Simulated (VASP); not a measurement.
Set up this calculation in VASP 6.6.1, as the native input.

```yaml
Task: relaxation of cell and atoms
Functional: PBE
Potentials_or_basis: VASP PAW PBE potentials, release 64 (Rh_pv)
Cutoff: 500 eV
k_mesh: 18 × 18 × 18
Occupations: gaussian, width 0.1 eV
Spin: no spin polarisation
Dipole_correction: no
Further_INCAR_settings: ALGO = Normal; EDIFF = 1e-07; IBRION = 2; EDIFFG = -0.002; NSW = 100; ISIF = 3
```

The structure of Rh lies in POSCAR:

```
Rh
1.0
    0.0000000000      1.9170132759      1.9170132759
    1.9170132759      0.0000000000      1.9170132759
    1.9170132759      1.9170132759      0.0000000000
Rh
1
Direct
    0.0000000000      0.0000000000      0.0000000000
```

The input as run:

INCAR

```
  ALGO = Normal
  EDIFF = 1E-7
  EDIFFG = -0.002
  ENCUT = 500
  GGA = PE
  GGA_COMPAT = F
  IBRION = 2
  ISIF = 3
  ISMEAR = 0
  LASPH = T
  LCHARG = F
  LREAL = F
  LWAVE = F
  NELM = 120
  NELMIN = 4
  NSW = 100
  PREC = Accurate
  SIGMA = 0.1
```

KPOINTS

```
k-points
0
Gamma
  18 18 18
```

Potentials or basis: VASP PAW PBE potentials, release 64 (Rh_pv).

The run is started by

```sh
$ cat potpaw_PBE.64/Rh_pv/POTCAR > POTCAR
$ mpirun -np 1 vasp_std > vasp.out
```

Results of the run:

The relaxed volume is 14.05 Å³/atom. The relaxed cell is a = 2.708 Å, b = 2.708 Å, c = 2.708 Å, α = 60.00°, β = 60.00°, γ = 60.00°. The space group after relaxing (to 0.1 Å) is Fm-3m (No. 225). The energy gained by relaxing is 0.1 meV/atom and the ionic steps are 3. The pressure after relaxing is 0.0 GPa. The band gap on the k mesh is zero (an odd number of electrons rules out a gap without spin polarisation).

Wall time 44 s on 1 thread of Intel(R) Xeon(R) Processor (Emerald Rapids) (shared host), peak memory 0.15 GiB.
